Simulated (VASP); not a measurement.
# TePb (I4/mmm) in VASP: a series of runs

Aim: see how the results for TePb move with the level of theory and the settings. Levels: PBE, r2SCAN. Tasks: single point.

Everything below comes from runs of VASP 6.6.1. Logs are shortened: lines on timing, memory, paths and dates and some standing lists are left out, and cuts for length are marked.

**1. The cell of the first run**

It takes space group I4/mmm (No. 139, tetragonal). The conventional cell has a = 4.760 Å, b = 4.760 Å, c = 6.511 Å, α = 90.00°, β = 90.00°, γ = 90.00°. Pb (site symmetry 4/mmm) has 6 Te at 3.26 to 3.37 Å within 4.3 Å. Te (site symmetry 4/mmm) has 6 Pb at 3.26 to 3.37 Å within 4.3 Å.

**2. Single point, PBE (epitaxial xy strain +3.0%)**

Input file INCAR:

```
SYSTEM = TePb
PREC = Accurate
ENCUT = 500
EDIFF = 1E-6
ISMEAR = 0
SIGMA = 0.01
LREAL = .False.
LASPH = .True.
NELM = 120
ALGO = Normal
ISIF = 2
LWAVE = .False.
LCHARG = .False.
GGA = PE
NBANDS = 17
GGA_COMPAT = .False.
```

Input file KPOINTS:

```
Automatic mesh
0
Gamma
  4 4 4
  0 0 0
```

Input file POSCAR:

```
TePb
1.0
    0.0000000000      3.3658719543      3.2554148253
    3.3658719543      0.0000000000      3.2554148253
    3.3658719543      3.3658719543      0.0000000000
Pb Te
1 1
Direct
    0.0000000000      0.0000000000      0.0000000000
    0.5000000000      0.5000000000      0.5000000000
```

Potentials or basis: VASP PAW PBE potentials, release 64 (Pb_d, Te).

The run is started by

```bash
cat potpaw_PBE.64/Pb_d/POTCAR potpaw_PBE.64/Te/POTCAR > POTCAR
mpirun -np 1 vasp_std > vasp.out
```

OUTCAR:

```text
SYSTEM = TePb
   PREC = Accurate
   ENCUT = 500
   EDIFF = 1E-6
   ISMEAR = 0
   LREAL = .False.
   LASPH = .True.
   NELM = 120
   ISIF = 2
   GGA = PE

 ion  position               nearest neighbor table
   1  0.000  0.000  0.000-   2 3.26   2 3.26   2 3.37   2 3.37   2 3.37   2 3.37
   2  0.500  0.500  0.500-   1 3.26   1 3.26   1 3.37   1 3.37   1 3.37   1 3.37

  LATTYP: Found a body centered tetragonal cell.
 ALAT       =     4.7600617670
 C/A-ratio  =     1.3678036062

  Lattice vectors:

 A1 = (   0.0000000000,  -3.3658719543,  -3.2554148253)
 A2 = (   0.0000000000,   3.3658719543,  -3.2554148253)
 A3 = (   3.3658719543,   0.0000000000,   3.2554148253)

Analysis of symmetry for initial positions (statically):
=====================================================================
 Subroutine PRICEL returns:
 Original cell was already a primitive cell.

 Routine SETGRP: Setting up the symmetry group for a
 body centered tetragonal supercell.

 Subroutine GETGRP returns: Found 16 space group operations
 (whereof 16 operations were pure point group operations)
 out of a pool of 16 trial point group operations.

The static configuration has the point symmetry D_4h.

Analysis of symmetry for dynamics (positions and initial velocities):
=====================================================================
 Subroutine PRICEL returns:
 Original cell was already a primitive cell.

 Routine SETGRP: Setting up the symmetry group for a
 body centered tetragonal supercell.

 Subroutine GETGRP returns: Found 16 space group operations
 (whereof 16 operations were pure point group operations)
 out of a pool of 16 trial point group operations.

The dynamic configuration has the point symmetry D_4h.

 Subroutine INISYM returns: Found 16 space group operations
 (whereof 16 operations are pure point group operations),
 and found     1 'primitive' translations

----------------------------------------------------------------------------------------

                                     Primitive cell

  volume of cell :      73.7618

  direct lattice vectors                    reciprocal lattice vectors
     0.000000000  3.365871954  3.255414825    -0.148549917  0.148549917  0.153590257
     3.365871954  0.000000000  3.255414825     0.148549917 -0.148549917  0.153590257
     3.365871954  3.365871954  0.000000000     0.148549917  0.148549917 -0.153590257

  length of vectors
     4.682608215  4.682608215  4.760061767     0.260238588  0.260238588  0.260238588

  position of ions in fractional coordinates (direct lattice)
     0.000000000  0.000000000  0.000000000
     0.500000000  0.500000000  0.500000000

  ion indices of the primitive-cell ions
   primitive index   ion index
                 1           1
                 2           2

----------------------------------------------------------------------------------------

 KPOINTS: Automatic mesh

Automatic generation of k-mesh.
 Grid dimensions read from file:
 generate k-points for:    4    4    4

 Generating k-lattice:

  Cartesian coordinates                     Fractional coordinates (reciprocal lattice)
    -0.037137479  0.037137479  0.038397564     0.250000000  0.000000000  0.000000000
     0.037137479 -0.037137479  0.038397564     0.000000000  0.250000000  0.000000000
     0.037137479  0.037137479 -0.038397564    -0.000000000 -0.000000000  0.250000000

  Length of vectors
     0.065059647  0.065059647  0.065059647

  Shift w.r.t. Gamma in fractional coordinates (k-lattice)
     0.000000000  0.000000000  0.000000000

 Subroutine IBZKPT returns following result:
 ===========================================

 Found     13 irreducible k-points:

 Following reciprocal coordinates:
            Coordinates               Weight
  0.000000  0.000000  0.000000      1.000000
  0.250000  0.000000  0.000000      8.000000
  0.500000  0.000000  0.000000      4.000000
  0.250000  0.250000  0.000000      2.000000
  0.500000  0.250000  0.000000      8.000000
 -0.250000  0.250000  0.000000      4.000000
  0.500000  0.500000  0.000000      1.000000
  0.250000  0.000000  0.250000      4.000000
  0.500000  0.000000  0.250000     16.000000
 -0.250000  0.000000  0.250000      8.000000
 -0.250000  0.500000  0.250000      4.000000
  0.500000  0.000000  0.500000      2.000000
 -0.250000  0.250000  0.500000      2.000000
   k-points           NKPTS =     13   k-points in BZ     NKDIM =     13   number of bands    NBANDS=     17
   number of dos      NEDOS =    301   number of ions     NIONS =      2
   total plane-waves  NPLWV =  46656
   dimension x,y,z NGX =    36 NGY =   36 NGZ =   36
   dimension x,y,z NGXF=    72 NGYF=   72 NGZF=   72
   ions per type =               1   1
   NGX,Y,Z   is equivalent  to a cutoff of  12.78, 12.78, 12.57 a.u.
   NGXF,Y,Z  is equivalent  to a cutoff of  25.56, 25.56, 25.15 a.u.
 SYSTEM =  TePb
   PREC   = accura    normal or accurate (medium, high low for compatibility)
   ISTART =      0    job   : 0-new  1-cont  2-samecut
   ICHARG =      2    charge: 1-file 2-atom 10-const
   ISPIN  =      1    spin polarized calculation?
   LNONCOLLINEAR =      F non collinear calculations
   LSORBIT =      F    spin-orbit coupling
   LASPH  =      T    aspherical Exc in radial PAW
   ENCUT  =  500.0 eV  36.75 Ry    6.06 a.u.   8.54  8.54  8.68*2*pi/ulx,y,z
   NELM   =    120;   NELMIN=  2; NELMDL= -5     # of ELM steps
   EDIFF  = 0.1E-05   stopping-criterion for ELM
   LREAL  =      F    real-space projection
   EDIFFG = 0.1E-04   stopping-criterion for IOM
   NSW    =      0    number of steps for IOM
   IBRION =     -1    ionic relax: 0-MD 1-quasi-New 2-CG
   NFREE  =      0    steps in history (QN), initial steepest desc. (CG)
   ISIF   =      2    stress and relaxation
   ISYM   =      2    0-nonsym 1-usesym 2-fastsym
   POTIM  = 0.5000    time-step for ionic-motion
   TEBEG  =    0.0;   TEEND  =   0.0 temperature during run
   PSTRESS=    0.0 pullay stress
   NELECT =      20.0000    total number of electrons
   NUPDOWN=      -1.0000    fix difference up-down
   EMIN   =  10.00;   EMAX   =-10.00  energy-range for DOS
   EFERMI =   0.00;   METHOD = LEGACY
   ISMEAR =     0;   SIGMA  =   0.01  broadening in eV -4-tet -1-fermi 0-gaus
   EFERMI_NEDOS =   21; number of points for ismear=-14 and -15
   IALGO  =     38    algorithm
   IMIX   =      4    mixing-type and parameters
     AMIX     =   0.40;   BMIX     =  1.00
     AMIX_MAG =   1.60;   BMIX_MAG =  1.00
  volume/ion in A,a.u.               =      36.88       248.88
  Fermi-wavevector in a.u.,A,eV,Ry     =   1.059598  2.002349 15.275903  1.122747
  Thomas-Fermi vector in A             =   2.194949
   LORBIT       =      0    0 simple, 1 ext, 2 COOP (PROOUT), +10 PAW based schemes
   GGA     = PE    functional components
   LHFCALC =     F    Hartree Fock is set to
   AEXX    =    0.0000 exact exchange contribution
   IVDW    =     0    specifies the selected vdW correction
   LEPSILON=     F    determine dielectric tensor
   LRPA    =     F    only Hartree local field effects (RPA)
 non-spin polarized calculation
 Gauss-broadening in eV      SIGMA  =   0.01
  energy-cutoff  :      500.00
  volume of cell :       73.76
 maximum number of plane-waves:      1892
 NGX is ok and might be reduce to    36

 number of electron      19.9999996 magnetization

 Free energy of the ion-electron system (eV)
  ---------------------------------------------------
  ext. energy  EPLUGINS =         0.00000000
  ---------------------------------------------------
  free energy    TOTEN  =        -7.48627568 eV

  energy without entropy =       -7.48627568  energy(sigma->0) =       -7.48627568

 E-fermi :   4.6327     XC(G=0):  -8.9049

 val. band max:        4.5462586016   @ k =   0.5000   0.0000   0.0000
 cond. band min:       5.3969393097   @ k =   0.5000   0.0000   0.0000
 fundamental gap:      0.8506807081
 Fermi energy:         4.6327246173

 k-point     1 :       0.0000    0.0000    0.0000
  band No.  band energies     occupation
      1     -12.0961      2.00000
      2     -12.0926      2.00000
      3     -12.0822      2.00000
      4     -12.0815      2.00000
      5     -12.0815      2.00000
      6      -6.8041      2.00000
[... 9 lines left out ...]
     16      10.6482      0.00000
     17      11.6117      0.00000

 k-point     2 :       0.2500    0.0000    0.0000
  band No.  band energies     occupation
      1     -12.0992      2.00000
      2     -12.0917      2.00000
      3     -12.0858      2.00000
      4     -12.0776      2.00000
      5     -12.0758      2.00000
      6      -6.3517      2.00000
[... 9 lines left out ...]
     16      11.5525      0.00000
     17      14.1837      0.00000

 k-point     3 :       0.5000    0.0000    0.0000
  band No.  band energies     occupation
      1     -12.1031      2.00000
      2     -12.0953      2.00000
      3     -12.0859      2.00000
      4     -12.0728      2.00000
      5     -12.0692      2.00000
      6      -5.5893      2.00000
[... 9 lines left out ...]
     16      13.7752      0.00000
     17      13.8775      0.00000

 k-point     4 :       0.2500    0.2500    0.0000
  band No.  band energies     occupation
      1     -12.0983      2.00000
      2     -12.0961      2.00000
      3     -12.0917      2.00000
      4     -12.0724      2.00000
      5     -12.0724      2.00000
      6      -6.1655      2.00000
[... 9 lines left out ...]
     16      12.9405      0.00000
     17      13.0630      0.00000

 k-point     5 :       0.5000    0.2500    0.0000
  band No.  band energies     occupation
      1     -12.1077      2.00000
      2     -12.0946      2.00000
      3     -12.0932      2.00000
      4     -12.0690      2.00000
      5     -12.0665      2.00000
      6      -5.4587      2.00000
[... 9 lines left out ...]
     16      14.1512      0.00000
     17      15.0389      0.00000

 k-point     6 :      -0.2500    0.2500    0.0000
  band No.  band energies     occupation
      1     -12.1003      2.00000
      2     -12.0983      2.00000
      3     -12.0843      2.00000
      4     -12.0755      2.00000
      5     -12.0717      2.00000
      6      -5.7706      2.00000
[... 9 lines left out ...]
     16      12.9202      0.00000
     17      14.1454      0.00000

 k-point     7 :       0.5000    0.5000    0.0000
  band No.  band energies     occupation
      1     -12.1234      2.00000
      2     -12.0997      2.00000
      3     -12.0872      2.00000
      4     -12.0625      2.00000
      5     -12.0625      2.00000
      6      -5.2951      2.00000
[... 9 lines left out ...]
     16      14.8075      0.00000
     17      15.1853      0.00000

 k-point     8 :       0.2500    0.0000    0.2500
  band No.  band energies     occupation
      1     -12.1085      2.00000
      2     -12.0855      2.00000
      3     -12.0846      2.00000
      4     -12.0816      2.00000
      5     -12.0720      2.00000
      6      -6.2434      2.00000
[... 9 lines left out ...]
     16      12.8058      0.00000
     17      12.9937      0.00000

 k-point     9 :       0.5000    0.0000    0.2500
  band No.  band energies     occupation
      1     -12.1141      2.00000
      2     -12.0873      2.00000
      3     -12.0824      2.00000
      4     -12.0795      2.00000
      5     -12.0672      2.00000
      6      -5.5557      2.00000
[... 9 lines left out ...]
     16      14.2968      0.00000
     17      14.7284      0.00000

 k-point    10 :      -0.2500    0.0000    0.2500
  band No.  band energies     occupation
      1     -12.1042      2.00000
      2     -12.0913      2.00000
      3     -12.0877      2.00000
      4     -12.0734      2.00000
      5     -12.0721      2.00000
      6      -5.7237      2.00000
[... 9 lines left out ...]
     16      13.0068      0.00000
     17      13.6793      0.00000

 k-point    11 :      -0.2500    0.5000    0.2500
  band No.  band energies     occupation
      1     -12.1151      2.00000
      2     -12.0911      2.00000
      3     -12.0891      2.00000
      4     -12.0753      2.00000
      5     -12.0622      2.00000
      6      -5.2786      2.00000
[... 9 lines left out ...]
     16      15.1779      0.00000
     17      15.6411      0.00000

 k-point    12 :       0.5000    0.0000    0.5000
  band No.  band energies     occupation
      1     -12.1287      2.00000
      2     -12.0876      2.00000
      3     -12.0785      2.00000
      4     -12.0779      2.00000
      5     -12.0619      2.00000
      6      -5.4858      2.00000
[... 9 lines left out ...]
     16      15.1674      0.00000
     17      15.3709      0.00000

 k-point    13 :      -0.2500    0.2500    0.5000
  band No.  band energies     occupation
      1     -12.1173      2.00000
      2     -12.0854      2.00000
      3     -12.0780      2.00000
      4     -12.0753      2.00000
      5     -12.0753      2.00000
      6      -5.3233      2.00000
[... 9 lines left out ...]
     16      14.8806      0.00000
     17      14.9619      0.00000

------------------------ aborting loop because EDIFF is reached ----------------------------------------

  FORCE on cell =-STRESS in cart. coord.  units (eV):
  Direction    XX          YY          ZZ          XY          YZ          ZX
  --------------------------------------------------------------------------------------
  -------------------------------------------------------------------------------------
  Total       -1.1046880     -1.1046880      0.3790639      0.0000000      0.0000000      0.0000000
  in kB      -23.9948861    -23.9948861      8.2336321      0.0000000      0.0000000      0.0000000
  external PRESSURE =     -13.2520467 kB  Pullay stress =       0.0000000 kB

 VOLUME and BASIS-vectors are now :
 -----------------------------------------------------------------------------
  energy-cutoff  :      500.00
  volume of cell :       73.76
      direct lattice vectors                 reciprocal lattice vectors
     0.000000000  3.365871954  3.255414825    -0.148549917  0.148549917  0.153590257
     3.365871954  0.000000000  3.255414825     0.148549917 -0.148549917  0.153590257
     3.365871954  3.365871954  0.000000000     0.148549917  0.148549917 -0.153590257

 POSITION                                       TOTAL-FORCE (eV/Angst)
 -----------------------------------------------------------------------------------
      0.00000      0.00000      0.00000        -0.000000      0.000000      0.000000
      3.36587      3.36587      3.25541         0.000000     -0.000000     -0.000000
 -----------------------------------------------------------------------------------
    total drift:                               -0.000000      0.000000      0.000000

  FREE ENERGIE OF THE ION-ELECTRON SYSTEM (eV)
  ---------------------------------------------------
  free  energy   TOTEN  =        -7.4862756835 eV

  energy  without entropy=       -7.4862756835  energy(sigma->0) =       -7.48627568
```

Run time: 20 s. Hardware: 1 thread of Intel Xeon 8259CL, shared host; peak memory 0.21 GiB.

What came out:

- Free energy: -7.4863 eV
- Pressure: -1.3 GPa
- Band gap on the k mesh: 0.85 eV

Caveat: the cell differs from its parent crystal (epitaxial xy strain +3.0%); the structure was generated, so it needn't be the stable form of TePb; spin-orbit coupling is left out, which moves the levels of the heavy elements.

**3. Single point, r2SCAN (epitaxial xy strain +3.0%)**

POSCAR is that of step 2.

Input file INCAR.step1:

```
SYSTEM = TePb
PREC     = Accurate       ! precision mode
ENCUT    = 550            ! plane-wave cutoff, eV
ISMEAR   = 0              ! smearing method
SIGMA    = 0.01           ! smearing width, eV
LREAL    = .FALSE.        ! projectors in reciprocal space
LASPH    = .TRUE.         ! aspherical terms in the spheres
NELM     = 120            ! most SCF steps
NBANDS   = 17             ! bands
GGA      = PE             ! functional
ALGO     = Normal         ! electronic algorithm
EDIFF    = 1E-5           ! SCF threshold, eV
LWAVE    = .TRUE.         ! write WAVECAR
LCHARG   = .FALSE.        ! write CHGCAR
GGA_COMPAT= .FALSE.
```

Input file INCAR.step2:

```
SYSTEM = TePb
PREC     = Accurate       ! precision mode
ENCUT    = 550            ! plane-wave cutoff, eV
EDIFF    = 1E-6           ! SCF threshold, eV
ISMEAR   = 0              ! smearing method
SIGMA    = 0.01           ! smearing width, eV
LREAL    = .FALSE.        ! projectors in reciprocal space
LASPH    = .TRUE.         ! aspherical terms in the spheres
NELM     = 120            ! most SCF steps
ALGO     = Normal         ! electronic algorithm
ISIF     = 2              ! what is computed and relaxed
LWAVE    = .FALSE.        ! write WAVECAR
LCHARG   = .FALSE.        ! write CHGCAR
METAGGA  = R2SCAN         ! meta-GGA
LMIXTAU  = .TRUE.       
NBANDS   = 17             ! bands
ISTART   = 1            
GGA_COMPAT= .FALSE.
```

Input file KPOINTS:

```
regular mesh
0
G
  8 8 8
  0 0 0
```

Potentials or basis: VASP PAW PBE potentials, release 64 (Pb_d, Te).

The run is started by

```bash
cat potpaw_PBE.64/Pb_d/POTCAR potpaw_PBE.64/Te/POTCAR > POTCAR
cp INCAR.step1 INCAR
mpirun -np 1 vasp_std > vasp.out
cp INCAR.step2 INCAR
mpirun -np 1 vasp_std > vasp.out
```

Wall time 3.3 min (1 thread of Intel Xeon 8259CL, shared host); peak memory 0.27 GiB.

It converged, with:

| Quantity | Value |
| --- | --- |
| Free energy | -82.6649 eV |
| Pressure | -2.0 GPa |
| Band gap on the k mesh | 1.14 eV |

Stress tensor (GPa, compression positive):
```
-2.94  0.00  0.00
 0.00 -2.94  0.00
 0.00  0.00  0.02
```

Levels at points of the mesh, in eV from the valence-band top:
```csv
k point,band 8,band 9,band 10,band 11,band 12,band 13
"(0.00, 0.00, 0.00)",-1.38,-1.05,-1.05,3.98,3.98,4.73
"(0.50, 0.00, 0.00)",-0.78,-0.72,0.00,1.14,1.56,1.70
"(0.50, 0.50, 0.00)",-4.06,-2.51,-2.51,3.87,5.39,5.39
"(0.50, 0.00, 0.50)",-3.98,-2.62,-2.27,3.98,5.13,5.94
```

Caveat: the cell differs from its parent crystal (epitaxial xy strain +3.0%); the structure was generated, so it needn't be the stable form of TePb; the PAW data sets were made with another functional, which shifts forces and pressure a little; spin-orbit coupling is left out, which moves the levels of the heavy elements.

[end of part 1 of 2]
